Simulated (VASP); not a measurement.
# CdTe (Cmcm) in VASP: single point with PBEsol

Aim: the single point of CdTe with PBEsol.

All numbers are computed with VASP 6.6.1; they aren't measurements. Logs are shortened: lines on timing, memory, paths and dates and some standing lists are left out, and cuts for length are marked.

## (1) The cell of the first run

Symmetry: Cmcm, No. 63, orthorhombic system. The conventional cell has a = 5.707 Å, b = 6.200 Å, c = 5.269 Å, α = 90.00°, β = 90.00°, γ = 90.00°. Cd (site symmetry m2m) has 6 Te at 2.86 to 3.34 Å and 2 Cd at 3.15 Å within 3.8 Å. Te (site symmetry m2m) has 6 Cd at 2.86 to 3.34 Å and 2 Te at 3.44 Å within 3.8 Å.

## (2) Single point, PBEsol

INCAR

```
PREC = Accurate ; ENCUT = 500
EDIFF = 1E-6 ; ISMEAR = 0
SIGMA = 0.08 ; LREAL = F
LASPH = T ; NELM = 120
ALGO = Normal ; ISIF = 2
LWAVE = F ; LCHARG = T
GGA = PS ; LELF = T
LVHAR = T ; NBANDS = 26
GGA_COMPAT = F
```

KPOINTS

```
regular mesh
0
Gamma
  12 12 10
```

POSCAR

```
CdTe
1.0
    2.8537063497     -3.1002091068      0.0000000000
    2.8537063497      3.1002091068      0.0000000000
    0.0000000000      0.0000000000      5.2689268978
Cd Te
2 2
Direct
    0.3604908719      0.6395091281      0.2500000000
    0.6395091281      0.3604908719      0.7500000000
    0.8210568418      0.1789431582      0.2500000000
    0.1789431582      0.8210568418      0.7500000000
```

Potentials or basis: VASP PAW PBE potentials, release 64 (Cd, Te).

Run with:

```sh
> cat potpaw_PBE.64/Cd/POTCAR potpaw_PBE.64/Te/POTCAR > POTCAR
> mpirun -np 1 vasp_std > vasp.out
```

OUTCAR:

```text
PREC = Accurate
   ENCUT = 500
   EDIFF = 1E-6
   ISMEAR = 0
   LREAL = F
   LASPH = T
   NELM = 120
   ISIF = 2
   GGA = PS

 ion  position               nearest neighbor table
   1  0.360  0.640  0.250-   3 2.86   3 2.86   3 2.86   4 2.86   4 2.86   2 3.15   2 3.15   3 3.34

   2  0.640  0.360  0.750-   4 2.86   4 2.86   4 2.86   3 2.86   3 2.86   1 3.15   1 3.15   4 3.34

   3  0.821  0.179  0.250-   1 2.86   1 2.86   1 2.86   2 2.86   2 2.86   1 3.34   4 3.44   4 3.44

   4  0.179  0.821  0.750-   2 2.86   2 2.86   2 2.86   1 2.86   1 2.86   2 3.34   3 3.44   3 3.44

  LATTYP: Found a base centered orthorhombic cell.
 ALAT       =     5.7074126994
 B/A-ratio  =     1.0863798607
 C/A-ratio  =     0.9231725784

  Lattice vectors:

 A1 = (   2.8537063497,  -3.1002091068,   0.0000000000)
 A2 = (   2.8537063497,   3.1002091068,   0.0000000000)
 A3 = (   0.0000000000,   0.0000000000,   5.2689268978)

Analysis of symmetry for initial positions (statically):
=====================================================================
 Subroutine PRICEL returns:
 Original cell was already a primitive cell.

 Routine SETGRP: Setting up the symmetry group for a
 base centered orthorhombic supercell.

 Subroutine GETGRP returns: Found  8 space group operations
 (whereof  4 operations were pure point group operations)
 out of a pool of  8 trial point group operations.

The static configuration has the point symmetry C_2h.
 The point group associated with its full space group is D_2h.

Analysis of symmetry for dynamics (positions and initial velocities):
=====================================================================
 Subroutine PRICEL returns:
 Original cell was already a primitive cell.

 Routine SETGRP: Setting up the symmetry group for a
 base centered orthorhombic supercell.

 Subroutine GETGRP returns: Found  8 space group operations
 (whereof  4 operations were pure point group operations)
 out of a pool of  8 trial point group operations.

The dynamic configuration has the point symmetry C_2h.
 The point group associated with its full space group is D_2h.

 Subroutine INISYM returns: Found  8 space group operations
 (whereof  4 operations are pure point group operations),
 and found     1 'primitive' translations

----------------------------------------------------------------------------------------

                                     Primitive cell

  volume of cell :      93.2293

  direct lattice vectors                    reciprocal lattice vectors
     2.853706350 -3.100209107  0.000000000     0.175210740 -0.161279444  0.000000000
     2.853706350  3.100209107  0.000000000     0.175210740  0.161279444  0.000000000
     0.000000000  0.000000000  5.268926898     0.000000000  0.000000000  0.189791967

  length of vectors
     4.213660693  4.213660693  5.268926898     0.238138326  0.238138326  0.189791967

  position of ions in fractional coordinates (direct lattice)
     0.360490872  0.639509128  0.250000000
     0.639509128  0.360490872  0.750000000
     0.821056842  0.178943158  0.250000000
     0.178943158  0.821056842  0.750000000

  ion indices of the primitive-cell ions
   primitive index   ion index
                 1           1
                 2           2
                 3           3
                 4           4

----------------------------------------------------------------------------------------

 KPOINTS: regular mesh

Automatic generation of k-mesh.
 Grid dimensions read from file:
 generate k-points for:   12   12   10

 Generating k-lattice:

  Cartesian coordinates                     Fractional coordinates (reciprocal lattice)
     0.014600895 -0.013439954  0.000000000     0.083333333  0.000000000  0.000000000
     0.014600895  0.013439954  0.000000000     0.000000000  0.083333333  0.000000000
     0.000000000  0.000000000  0.018979197     0.000000000  0.000000000  0.100000000

  Length of vectors
     0.019844860  0.019844860  0.018979197

  Shift w.r.t. Gamma in fractional coordinates (k-lattice)
     0.000000000  0.000000000  0.000000000

 Subroutine IBZKPT returns following result:
 ===========================================

 Found    258 irreducible k-points:

 Following reciprocal coordinates:
            Coordinates               Weight
  0.000000  0.000000  0.000000      1.000000
  0.083333 -0.000000  0.000000      4.000000
  0.166667  0.000000  0.000000      4.000000
  0.250000  0.000000  0.000000      4.000000
  0.333333  0.000000  0.000000      4.000000
  0.416667 -0.000000  0.000000      4.000000
[... 16 lines left out ...]
  0.500000  0.166667  0.000000      4.000000
 -0.416667  0.166667  0.000000      4.000000
 [... further k-points ...]
   k-points           NKPTS =    258   k-points in BZ     NKDIM =    258   number of bands    NBANDS=     26
   number of dos      NEDOS =    301   number of ions     NIONS =      4
   total plane-waves  NPLWV =  40960
   dimension x,y,z NGX =    32 NGY =   32 NGZ =   40
   dimension x,y,z NGXF=    64 NGYF=   64 NGZF=   80
   ions per type =               2   2
   NGX,Y,Z   is equivalent  to a cutoff of  12.63, 12.63, 12.62 a.u.
   NGXF,Y,Z  is equivalent  to a cutoff of  25.25, 25.25, 25.24 a.u.
 SYSTEM =  unknown system
   PREC   = accura    normal or accurate (medium, high low for compatibility)
   ISTART =      0    job   : 0-new  1-cont  2-samecut
   ICHARG =      2    charge: 1-file 2-atom 10-const
   ISPIN  =      1    spin polarized calculation?
   LNONCOLLINEAR =      F non collinear calculations
   LSORBIT =      F    spin-orbit coupling
   LASPH  =      T    aspherical Exc in radial PAW
   ENCUT  =  500.0 eV  36.75 Ry    6.06 a.u.   7.68  7.68  9.61*2*pi/ulx,y,z
   NELM   =    120;   NELMIN=  2; NELMDL= -5     # of ELM steps
   EDIFF  = 0.1E-05   stopping-criterion for ELM
   LREAL  =      F    real-space projection
   EDIFFG = 0.1E-04   stopping-criterion for IOM
   NSW    =      0    number of steps for IOM
   IBRION =     -1    ionic relax: 0-MD 1-quasi-New 2-CG
   NFREE  =      0    steps in history (QN), initial steepest desc. (CG)
   ISIF   =      2    stress and relaxation
   ISYM   =      2    0-nonsym 1-usesym 2-fastsym
   POTIM  = 0.5000    time-step for ionic-motion
   TEBEG  =    0.0;   TEEND  =   0.0 temperature during run
   PSTRESS=    0.0 pullay stress
   NELECT =      36.0000    total number of electrons
   NUPDOWN=      -1.0000    fix difference up-down
   EMIN   =  10.00;   EMAX   =-10.00  energy-range for DOS
   EFERMI =   0.00;   METHOD = LEGACY
   ISMEAR =     0;   SIGMA  =   0.08  broadening in eV -4-tet -1-fermi 0-gaus
   EFERMI_NEDOS =   21; number of points for ismear=-14 and -15
   IALGO  =     38    algorithm
   IMIX   =      4    mixing-type and parameters
     AMIX     =   0.40;   BMIX     =  1.00
     AMIX_MAG =   1.60;   BMIX_MAG =  1.00
  volume/ion in A,a.u.               =      23.31       157.29
  Fermi-wavevector in a.u.,A,eV,Ry     =   1.192133  2.252805 19.336355  1.421182
  Thomas-Fermi vector in A             =   2.328179
   LORBIT       =      0    0 simple, 1 ext, 2 COOP (PROOUT), +10 PAW based schemes
   GGA     = PS    functional components
   LHFCALC =     F    Hartree Fock is set to
   AEXX    =    0.0000 exact exchange contribution
   IVDW    =     0    specifies the selected vdW correction
   LEPSILON=     F    determine dielectric tensor
   LRPA    =     F    only Hartree local field effects (RPA)
 non-spin polarized calculation
 Gauss-broadening in eV      SIGMA  =   0.08
  energy-cutoff  :      500.00
  volume of cell :       93.23
 maximum number of plane-waves:      2391
   NGX = 15   NGY = 15   NGZ = 19

 number of electron      36.0000024 magnetization

 Free energy of the ion-electron system (eV)
  ---------------------------------------------------
  ext. energy  EPLUGINS =         0.00000000
  ---------------------------------------------------
  free energy    TOTEN  =       -10.01588339 eV

  energy without entropy =      -10.01371670  energy(sigma->0) =      -10.01480004

 E-fermi :   6.3293     XC(G=0): -10.8645

 val. band max:        6.3227725665   @ k =   0.0000   0.0000   0.0000
 cond. band min:       6.3407682100   @ k =  -0.4167   0.4167   0.2000
 fundamental gap:      0.0179956434
 Fermi energy:         6.3293282530

 k-point     1 :       0.0000    0.0000    0.0000
  band No.  band energies     occupation
      1      -7.0163      2.00000
      2      -5.2426      2.00000
      3      -2.9452      2.00000
      4      -2.9308      2.00000
      5      -2.7898      2.00000
      6      -2.7630      2.00000
[... 18 lines left out ...]
     25      12.8671      0.00000
     26      13.8205      0.00000

 k-point     2 :       0.0833   -0.0000    0.0000
  band No.  band energies     occupation
      1      -6.9709      2.00000
      2      -5.2303      2.00000
      3      -2.9465      2.00000
      4      -2.9449      2.00000
      5      -2.8053      2.00000
      6      -2.7587      2.00000
[... 18 lines left out ...]
     25      12.7583      0.00000
     26      14.1401      0.00000

 k-point     3 :       0.1667    0.0000    0.0000
  band No.  band energies     occupation
      1      -6.8382      2.00000
      2      -5.2006      2.00000
      3      -2.9830      2.00000
      4      -2.9495      2.00000
      5      -2.8283      2.00000
      6      -2.7511      2.00000
[... 18 lines left out ...]
     25      12.7277      0.00000
     26      13.4966      0.00000

 k-point     4 :       0.2500    0.0000    0.0000
  band No.  band energies     occupation
      1      -6.6297      2.00000
      2      -5.1747      2.00000
      3      -3.0298      2.00000
      4      -2.9520      2.00000
      5      -2.8507      2.00000
      6      -2.7666      2.00000
[... 18 lines left out ...]
     25      12.8439      0.00000
     26      13.0950      0.00000
[... 496 lines left out ...]
      1      -6.0256      2.00000
      2      -5.2717      2.00000
      3      -2.9874      2.00000
      4      -2.9266      2.00000
      5      -2.8489      2.00000
      6      -2.8346      2.00000
[... 18 lines left out ...]
     25      13.0564      0.00000
     26      14.3216      0.00000

 k-point    23 :       0.5000    0.1667    0.0000
  band No.  band energies     occupation
      1      -5.9578      2.00000
      2      -5.3399      2.00000
      3      -2.9683      2.00000
      4      -2.9471      2.00000
      5      -2.8596      2.00000
      6      -2.8518      2.00000
[... 18 lines left out ...]
     25      13.5432      0.00000
     26      14.5255      0.00000

 k-point    24 :      -0.4167    0.1667    0.0000
  band No.  band energies     occupation
      1      -6.0895      2.00000
      2      -5.3160      2.00000
      3      -3.0250      2.00000
      4      -2.9437      2.00000
      5      -2.8619      2.00000
      6      -2.8113      2.00000
[... 18 lines left out ...]
     25      13.4478      0.00000
     26      13.9651      0.00000

 [... further k-points ...]

------------------------ aborting loop because EDIFF is reached ----------------------------------------

  FORCE on cell =-STRESS in cart. coord.  units (eV):
  Direction    XX          YY          ZZ          XY          YZ          ZX
  --------------------------------------------------------------------------------------
  -------------------------------------------------------------------------------------
  Total        6.0758092      6.0583873      6.0772289      0.0000000      0.0000000      0.0000000
  in kB      104.4148503    104.1154489    104.4392494      0.0000000      0.0000000      0.0000000
  external PRESSURE =     104.3231829 kB  Pullay stress =       0.0000000 kB

 VOLUME and BASIS-vectors are now :
 -----------------------------------------------------------------------------
  energy-cutoff  :      500.00
  volume of cell :       93.23
      direct lattice vectors                 reciprocal lattice vectors
     2.853706350 -3.100209107  0.000000000     0.175210740 -0.161279444  0.000000000
     2.853706350  3.100209107  0.000000000     0.175210740  0.161279444  0.000000000
     0.000000000  0.000000000  5.268926898     0.000000000  0.000000000  0.189791967

 POSITION                                       TOTAL-FORCE (eV/Angst)
 -----------------------------------------------------------------------------------
      2.85371      0.86501      1.31723         0.000000      0.002186     -0.000000
      2.85371     -0.86501      3.95170         0.000000     -0.002186      0.000000
      2.85371     -1.99069      1.31723         0.000000     -0.033643      0.000000
      2.85371      1.99069      3.95170         0.000000      0.033643      0.000000
 -----------------------------------------------------------------------------------
    total drift:                                0.000000      0.000000      0.000000

  FREE ENERGIE OF THE ION-ELECTRON SYSTEM (eV)
  ---------------------------------------------------
  free  energy   TOTEN  =       -10.0158833900 eV

  energy  without entropy=      -10.0137166957  energy(sigma->0) =      -10.01480004
```

Wall time 7.7 min (1 thread of Oxide Virtual Turin-like, shared host); peak memory 0.55 GiB.

What came out:

- Free energy: -10.0159 eV
- Pressure: 10.4 GPa
- Largest force: 0.034 eV/Å
- Band gap on the k mesh: zero (bands 18 and 19 overlap by 1.85 eV)

Forces on the atoms (eV/Å):
```
Cd   0.000  0.002  0.000
Cd   0.000 -0.002  0.000
Te   0.000 -0.034  0.000
Te   0.000  0.034  0.000
```

Caveat: the cell stands under pressure; the PAW data sets were made with another functional, which shifts forces and pressure a little; spin-orbit coupling is left out, which moves the levels of the heavy elements.
